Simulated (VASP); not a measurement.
# SiGe6 (P-4m2) in VASP: single point with PBE

Aim: the single point of SiGe6 with PBE.

Program: VASP 6.6.1. These are calculated values, not measurements. Logs are shortened: lines on timing, memory, paths and dates and some standing lists are left out, and cuts for length are marked.

## 1. The cell of the first run

Symmetry: P-4m2, No. 115, tetragonal system. The conventional cell has a = 5.886 Å, b = 5.886 Å, c = 4.544 Å, α = 90.00°, β = 90.00°, γ = 90.00°. Si (site symmetry -4m2) has 12 Ge at 2.98 to 3.64 Å within 3.9 Å. Within 3.3 Å of Ge (site symmetry m) lie 6 Ge at 2.54 to 3.17 Å. Within 3.3 Å of Ge (site symmetry 2mm) lie 4 Ge at 2.54 to 2.76 Å and 2 Si at 2.98 Å.

The cell was generated, and may not be a known phase.

## 2. Single point, PBE

Input file INCAR:

```
SYSTEM = SiGe6
PREC = Accurate ; ENCUT = 500
EDIFF = 1E-6 ; ISMEAR = 0
SIGMA = 0.2 ; LREAL = .FALSE.
LASPH = .TRUE. ; NELM = 120
ALGO = Normal ; ISIF = 2
LWAVE = .FALSE. ; LCHARG = .FALSE.
GGA = PE ; NBANDS = 53
GGA_COMPAT = .FALSE.
```

Input file KPOINTS:

```
regular mesh
0
G
  3 3 3
  0 0 0
```

Input file POSCAR:

```
SiGe6
1.0
    5.8861929521      0.0000000000      0.0000000000
    0.0000000000      5.8861929521      0.0000000000
    0.0000000000      0.0000000000      4.5437301584
Si Ge
1 6
Direct
    0.0000000000      0.0000000000      0.0000000000
    0.2307820227      0.5000000000      0.6351235053
    0.7692179773      0.5000000000      0.6351235053
    0.5000000000      0.7692179773      0.3648764947
    0.5000000000      0.2307820227      0.3648764947
    0.0000000000      0.5000000000      1.1067452839
    0.5000000000      0.0000000000     -0.1067452839
```

Potentials or basis: VASP PAW PBE potentials, release 64 (Si, Ge_d).

Started as:

```
$ cat potpaw_PBE.64/Si/POTCAR potpaw_PBE.64/Ge_d/POTCAR > POTCAR
$ mpirun -np 1 vasp_std > vasp.out
```

OUTCAR:

```text
SYSTEM = SiGe6
   PREC = Accurate
   ENCUT = 500
   EDIFF = 1E-6
   ISMEAR = 0
   LREAL = .FALSE.
   LASPH = .TRUE.
   NELM = 120
   ISIF = 2
   GGA = PE

 ion  position               nearest neighbor table
   1  0.000  0.000  0.000-   6 2.98   7 2.98   6 2.98   7 2.98
   2  0.231  0.500  0.635-   6 2.54   5 2.56   4 2.56   3 2.72   6 2.76
   3  0.769  0.500  0.635-   6 2.54   5 2.56   4 2.56   2 2.72   6 2.76
   4  0.500  0.769  0.365-   7 2.54   3 2.56   2 2.56   5 2.72   7 2.76
   5  0.500  0.231  0.365-   7 2.54   3 2.56   2 2.56   4 2.72   7 2.76
   6  0.000  0.500  0.107-   2 2.54   3 2.54   2 2.76   3 2.76   1 2.98   1 2.98
   7  0.500  0.000  0.893-   4 2.54   5 2.54   4 2.76   5 2.76   1 2.98   1 2.98

  LATTYP: Found a simple tetragonal cell.
 ALAT       =     5.8861929521
 C/A-ratio  =     0.7719302095

  Lattice vectors:

 A1 = (   5.8861929521,   0.0000000000,   0.0000000000)
 A2 = (   0.0000000000,   5.8861929521,   0.0000000000)
 A3 = (   0.0000000000,   0.0000000000,   4.5437301584)

Analysis of symmetry for initial positions (statically):
=====================================================================
 Subroutine PRICEL returns:
 Original cell was already a primitive cell.

 Routine SETGRP: Setting up the symmetry group for a
 simple tetragonal supercell.

 Subroutine GETGRP returns: Found  8 space group operations
 (whereof  8 operations were pure point group operations)
 out of a pool of 16 trial point group operations.

The static configuration has the point symmetry D_2d.

Analysis of symmetry for dynamics (positions and initial velocities):
=====================================================================
 Subroutine PRICEL returns:
 Original cell was already a primitive cell.

 Routine SETGRP: Setting up the symmetry group for a
 simple tetragonal supercell.

 Subroutine GETGRP returns: Found  8 space group operations
 (whereof  8 operations were pure point group operations)
 out of a pool of 16 trial point group operations.

The dynamic configuration has the point symmetry D_2d.

 Subroutine INISYM returns: Found  8 space group operations
 (whereof  8 operations are pure point group operations),
 and found     1 'primitive' translations

----------------------------------------------------------------------------------------

                                     Primitive cell

  volume of cell :     157.4278

  direct lattice vectors                    reciprocal lattice vectors
     5.886192952  0.000000000  0.000000000     0.169889096  0.000000000  0.000000000
     0.000000000  5.886192952  0.000000000     0.000000000  0.169889096  0.000000000
     0.000000000  0.000000000  4.543730158     0.000000000  0.000000000  0.220083492

  length of vectors
     5.886192952  5.886192952  4.543730158     0.169889096  0.169889096  0.220083492

  position of ions in fractional coordinates (direct lattice)
     0.000000000  0.000000000  0.000000000
     0.230782023  0.500000000  0.635123505
     0.769217977  0.500000000  0.635123505
     0.500000000  0.769217977  0.364876495
     0.500000000  0.230782023  0.364876495
     0.000000000  0.500000000  0.106745284
     0.500000000  0.000000000  0.893254716

  ion indices of the primitive-cell ions
   primitive index   ion index
                 1           1
                 2           2
                 3           3
                 4           4
                 5           5
                 6           6
                 7           7

----------------------------------------------------------------------------------------

 KPOINTS: regular mesh

Automatic generation of k-mesh.
 Grid dimensions read from file:
 generate k-points for:    3    3    3

 Generating k-lattice:

  Cartesian coordinates                     Fractional coordinates (reciprocal lattice)
     0.056629699  0.000000000  0.000000000     0.333333333  0.000000000  0.000000000
     0.000000000  0.056629699  0.000000000     0.000000000  0.333333333  0.000000000
     0.000000000  0.000000000  0.073361164     0.000000000  0.000000000  0.333333333

  Length of vectors
     0.056629699  0.056629699  0.073361164

  Shift w.r.t. Gamma in fractional coordinates (k-lattice)
     0.000000000  0.000000000  0.000000000

 Subroutine IBZKPT returns following result:
 ===========================================

 Found      6 irreducible k-points:

 Following reciprocal coordinates:
            Coordinates               Weight
  0.000000  0.000000  0.000000      1.000000
  0.333333  0.000000  0.000000      4.000000
  0.333333  0.333333  0.000000      4.000000
  0.000000  0.000000  0.333333      2.000000
  0.333333  0.000000  0.333333      8.000000
  0.333333  0.333333  0.333333      8.000000
   k-points           NKPTS =      6   k-points in BZ     NKDIM =      6   number of bands    NBANDS=     53
   number of dos      NEDOS =    301   number of ions     NIONS =      7
   total plane-waves  NPLWV =  82944
   dimension x,y,z NGX =    48 NGY =   48 NGZ =   36
   dimension x,y,z NGXF=    96 NGYF=   96 NGZF=   72
   ions per type =               1   6
   NGX,Y,Z   is equivalent  to a cutoff of  13.56, 13.56, 13.17 a.u.
   NGXF,Y,Z  is equivalent  to a cutoff of  27.11, 27.11, 26.34 a.u.
 SYSTEM =  SiGe6
   PREC   = accura    normal or accurate (medium, high low for compatibility)
   ISTART =      0    job   : 0-new  1-cont  2-samecut
   ICHARG =      2    charge: 1-file 2-atom 10-const
   ISPIN  =      1    spin polarized calculation?
   LNONCOLLINEAR =      F non collinear calculations
   LSORBIT =      F    spin-orbit coupling
   LASPH  =      T    aspherical Exc in radial PAW
   ENCUT  =  500.0 eV  36.75 Ry    6.06 a.u.  10.73 10.73  8.28*2*pi/ulx,y,z
   NELM   =    120;   NELMIN=  2; NELMDL= -5     # of ELM steps
   EDIFF  = 0.1E-05   stopping-criterion for ELM
   LREAL  =      F    real-space projection
   EDIFFG = 0.1E-04   stopping-criterion for IOM
   NSW    =      0    number of steps for IOM
   IBRION =     -1    ionic relax: 0-MD 1-quasi-New 2-CG
   NFREE  =      0    steps in history (QN), initial steepest desc. (CG)
   ISIF   =      2    stress and relaxation
   ISYM   =      2    0-nonsym 1-usesym 2-fastsym
   POTIM  = 0.5000    time-step for ionic-motion
   TEBEG  =    0.0;   TEEND  =   0.0 temperature during run
   PSTRESS=    0.0 pullay stress
   NELECT =      88.0000    total number of electrons
   NUPDOWN=      -1.0000    fix difference up-down
   EMIN   =  10.00;   EMAX   =-10.00  energy-range for DOS
   EFERMI =   0.00;   METHOD = LEGACY
   ISMEAR =     0;   SIGMA  =   0.20  broadening in eV -4-tet -1-fermi 0-gaus
   EFERMI_NEDOS =   21; number of points for ismear=-14 and -15
   IALGO  =     38    algorithm
   IMIX   =      4    mixing-type and parameters
     AMIX     =   0.40;   BMIX     =  1.00
     AMIX_MAG =   1.60;   BMIX_MAG =  1.00
  volume/ion in A,a.u.               =      22.49       151.77
  Fermi-wavevector in a.u.,A,eV,Ry     =   1.348575  2.548438 24.744310  1.818655
  Thomas-Fermi vector in A             =   2.476233
   LORBIT       =      0    0 simple, 1 ext, 2 COOP (PROOUT), +10 PAW based schemes
   GGA     = PE    functional components
   LHFCALC =     F    Hartree Fock is set to
   AEXX    =    0.0000 exact exchange contribution
   IVDW    =     0    specifies the selected vdW correction
   LEPSILON=     F    determine dielectric tensor
   LRPA    =     F    only Hartree local field effects (RPA)
 non-spin polarized calculation
 Gauss-broadening in eV      SIGMA  =   0.20
  energy-cutoff  :      500.00
  volume of cell :      157.43
 maximum number of plane-waves:      4005
 NGX is ok and might be reduce to    48

 number of electron      88.0000062 magnetization

 Free energy of the ion-electron system (eV)
  ---------------------------------------------------
  ext. energy  EPLUGINS =         0.00000000
  ---------------------------------------------------
  free energy    TOTEN  =       -28.48387385 eV

  energy without entropy =      -28.41795468  energy(sigma->0) =      -28.45091427

 E-fermi :   5.0196     XC(G=0): -10.0730

 val. band max:        4.9519921830   @ k =   0.3333   0.0000   0.0000
 cond. band min:       5.0267234904   @ k =   0.3333   0.3333   0.3333
 fundamental gap:      0.0747313074
 Fermi energy:         5.0196131775

 k-point     1 :       0.0000    0.0000    0.0000
  band No.  band energies     occupation
      1     -19.9664      2.00000
      2     -19.9356      2.00000
      3     -19.9356      2.00000
      4     -19.9060      2.00000
      5     -19.8937      2.00000
      6     -19.8863      2.00000
[... 45 lines left out ...]
     52       8.6399      0.00000
     53      10.4426      0.00000

 k-point     2 :       0.3333    0.0000    0.0000
  band No.  band energies     occupation
      1     -19.9558      2.00000
      2     -19.9323      2.00000
      3     -19.9254      2.00000
      4     -19.9085      2.00000
      5     -19.9014      2.00000
      6     -19.8952      2.00000
[... 45 lines left out ...]
     52       8.6386      0.00000
     53       9.0112      0.00000

 k-point     3 :       0.3333    0.3333    0.0000
  band No.  band energies     occupation
      1     -19.9454      2.00000
      2     -19.9254      2.00000
      3     -19.9248      2.00000
      4     -19.9141      2.00000
      5     -19.8967      2.00000
      6     -19.8918      2.00000
[... 45 lines left out ...]
     52       8.6751      0.00000
     53       8.7923      0.00000

 k-point     4 :       0.0000    0.0000    0.3333
  band No.  band energies     occupation
      1     -19.9854      2.00000
      2     -19.9343      2.00000
      3     -19.9343      2.00000
      4     -19.9292      2.00000
      5     -19.9050      2.00000
      6     -19.8959      2.00000
[... 45 lines left out ...]
     52       9.4011      0.00000
     53      11.1241      0.00000

 k-point     5 :       0.3333    0.0000    0.3333
  band No.  band energies     occupation
      1     -19.9716      2.00000
      2     -19.9487      2.00000
      3     -19.9320      2.00000
      4     -19.9300      2.00000
      5     -19.9104      2.00000
      6     -19.9009      2.00000
[... 45 lines left out ...]
     52       9.0226      0.00000
     53       9.9963      0.00000

 k-point     6 :       0.3333    0.3333    0.3333
  band No.  band energies     occupation
      1     -19.9616      2.00000
      2     -19.9487      2.00000
      3     -19.9424      2.00000
      4     -19.9222      2.00000
      5     -19.9166      2.00000
      6     -19.8913      2.00000
[... 45 lines left out ...]
     52       8.4983      0.00000
     53       8.8712      0.00000

------------------------ aborting loop because EDIFF is reached ----------------------------------------

  FORCE on cell =-STRESS in cart. coord.  units (eV):
  Direction    XX          YY          ZZ          XY          YZ          ZX
  --------------------------------------------------------------------------------------
  -------------------------------------------------------------------------------------
  Total       -0.0693496     -0.0693496     -0.0082596      0.0000000      0.0000000     -0.0000000
  in kB       -0.7057864     -0.7057864     -0.0840602      0.0000000      0.0000000     -0.0000000
  external PRESSURE =      -0.4985443 kB  Pullay stress =       0.0000000 kB

 VOLUME and BASIS-vectors are now :
 -----------------------------------------------------------------------------
  energy-cutoff  :      500.00
  volume of cell :      157.43
      direct lattice vectors                 reciprocal lattice vectors
     5.886192952  0.000000000  0.000000000     0.169889096  0.000000000  0.000000000
     0.000000000  5.886192952  0.000000000     0.000000000  0.169889096  0.000000000
     0.000000000  0.000000000  4.543730158     0.000000000  0.000000000  0.220083492

 POSITION                                       TOTAL-FORCE (eV/Angst)
 -----------------------------------------------------------------------------------
      0.00000      0.00000      0.00000         0.000000      0.000000      0.000000
      1.35843      2.94310      2.88583         0.011702     -0.000000     -0.004791
      4.52777      2.94310      2.88583        -0.011702     -0.000000     -0.004791
      2.94310      4.52777      1.65790         0.000000     -0.011702      0.004791
      2.94310      1.35843      1.65790         0.000000      0.011702      0.004791
      0.00000      2.94310      0.48502         0.000000      0.000000      0.012697
      2.94310      0.00000      4.05871        -0.000000      0.000000     -0.012697
 -----------------------------------------------------------------------------------
    total drift:                                0.000000     -0.000000      0.000000

  FREE ENERGIE OF THE ION-ELECTRON SYSTEM (eV)
  ---------------------------------------------------
  free  energy   TOTEN  =       -28.4838738533 eV

  energy  without entropy=      -28.4179546835  energy(sigma->0) =      -28.45091427
```

Run time: 60 s. Hardware: 1 thread of Intel Xeon (Emerald Rapids), shared host; peak memory 0.27 GiB.

What came out:

- Free energy: -28.4839 eV
- Pressure: 0.0 GPa
- Largest force: 0.013 eV/Å
- Band gap on the k mesh: zero (bands 44 and 45 overlap by 0.47 eV)

Forces on the atoms (eV/Å):
```
Si   0.000  0.000  0.000
Ge   0.012  0.000 -0.005
Ge  -0.012  0.000 -0.005
Ge   0.000 -0.012  0.005
Ge   0.000  0.012  0.005
Ge   0.000  0.000  0.013
Ge   0.000  0.000 -0.013
```

Levels at points of the mesh, in eV from the Fermi level:
| k point | band 40 | band 41 | band 42 | band 43 | band 44 | band 45 | band 46 | band 47 | band 48 | band 49 |
| --- | --- | --- | --- | --- | --- | --- | --- | --- | --- | --- |
| (0.00, 0.00, 0.00) | -2.80 | -2.77 | -2.76 | -1.61 | -0.46 | -0.46 | 0.72 | 1.19 | 1.19 | 2.29 |

Caveat: the k points lie up to 0.46 Å⁻¹ apart; semilocal functionals underestimate gaps, and a narrow one can read as zero.

The gap in the log of VASP goes by the Fermi energy; the results here count the filled bands.